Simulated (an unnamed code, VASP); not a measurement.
BN: VASP beside the unnamed code

The input INCAR:

```
SYSTEM = BN
ALGO = Normal ; EDIFF = 1E-6
ENCUT = 520 ; GGA = PE
ISIF = 2 ; ISMEAR = 0
LASPH = .TRUE. ; LCHARG = .FALSE.
LREAL = .FALSE. ; LWAVE = .FALSE.
NBANDS = 36 ; NELM = 60
PREC = Accurate ; SIGMA = 0.05
```

The input KPOINTS:

```
k-points
0
G
  10 10 2
  0 0 0
```

Contents of POSCAR:

```
BN
1.0
    1.8123485118     -1.8123485118      0.0000000000
    1.8123485118      0.0000000000     -1.8123485118
    8.4575055654      6.6453382884      6.6453382884
B N
6 6
Direct
    0.8680798600     -0.1319201400      0.3958000000
    0.2569631933      0.2569631933      0.2291333333
    0.4791965267      0.4791965267      0.5624666667
    0.7014298600      0.7014298600      0.8958000000
    0.0903131933      0.0903131933      0.7291333333
    0.6458465267      0.6458465267      0.0624666667
    0.5208590267      0.5208590267      0.4374666667
   -0.0902576400     -0.0902576400      0.2708000000
    0.1319756933      0.1319756933      0.6041333333
    0.3542090267      0.3542090267      0.9374666667
   -0.2569076400     -0.2569076400      0.7708000000
    0.2986256933      0.2986256933      0.1041333333
```

Input for the unnamed code:

```yaml
crystal:
  lattice:
    - [1.8123485118, -1.8123485118, 0.0]
    - [1.8123485118, 0.0, -1.8123485118]
    - [8.4575055654, 6.6453382884, 6.6453382884]
  atoms:
    - { symbol: B, position: [0.86807986, -0.13192014, 0.3958] }
    - { symbol: B, position: [0.2569631933, 0.2569631933, 0.2291333333] }
    - { symbol: B, position: [0.4791965267, 0.4791965267, 0.5624666667] }
    - { symbol: B, position: [0.70142986, 0.70142986, 0.8958] }
    - { symbol: B, position: [0.0903131933, 0.0903131933, 0.7291333333] }
    - { symbol: B, position: [0.6458465267, 0.6458465267, 0.0624666667] }
    - { symbol: "N", position: [0.5208590267, 0.5208590267, 0.4374666667] }
    - { symbol: "N", position: [-0.09025764, -0.09025764, 0.2708] }
    - { symbol: "N", position: [0.1319756933, 0.1319756933, 0.6041333333] }
    - { symbol: "N", position: [0.3542090267, 0.3542090267, 0.9374666667] }
    - { symbol: "N", position: [-0.25690764, -0.25690764, 0.7708] }
    - { symbol: "N", position: [0.2986256933, 0.2986256933, 0.1041333333] }
basis:
  ecutwfc: 420
kpoints:
  mp_grid: { grid: [10, 10, 2] }
hamiltonian:
  xc: pbe
scf:
  occupations: { method: gaussian, width: 0.05 }
output:
  forces: true
  stress: true
  eigenvalues: true
  write_density: true
  write_potential: true
  elf: true
  volumetric_format: npy
```

Alike in both runs: task single point; functional PBE; k mesh 10 × 10 × 2; occupations gaussian, width 0.05 eV; no spin polarisation.

```csv
,VASP,unnamed code
version,VASP 6.6.1,unnamed code
potentials or method,"VASP PAW PBE potentials, release 64 (B, N)","scalar-relativistic, plane waves, PAW"
plane-wave cutoff (eV),520,420
valence electrons in the cell,48,48
```

```csv
,VASP,unnamed code,unnamed code less VASP
gap on the k mesh at the Fermi level (eV),1.61,1.61,+0.004
least direct gap on the mesh (eV),2.16,2.16,+0.007
pressure (GPa),5.0,4.7,-0.21
"traceless stress, the component that is largest in VASP (GPa)",11.45,11.48,+0.034
rms of the force components (eV/Å),0.938,0.940,+0.0018
```

Atom by atom the forces differ by 0.003 eV/Å (rms over components). With one functional, cell and mesh, what is left measures potentials, basis and numerics.

Cost of the runs:

|  | VASP | unnamed code |
| --- | --- | --- |
| wall time | not given | 5.6 s |
| run on | 1 core | 2 threads |
| processor | Intel Xeon 6975P-C (Granite Rapids) | Intel Xeon Platinum 8488C (Sapphire Rapids) |
| launch command | `mpirun -np 1 vasp_std > vasp.out` | `dft run input.yaml --threads 2 --pin off --max-ram 5120MiB --backend cpu --events-out ev --progress --plain --runs-dir out` |

Each run was timed once on a shared host, so it is rough. A time includes anything else that the run computed. The unnamed code was a development build. These times show the scale of the cost.
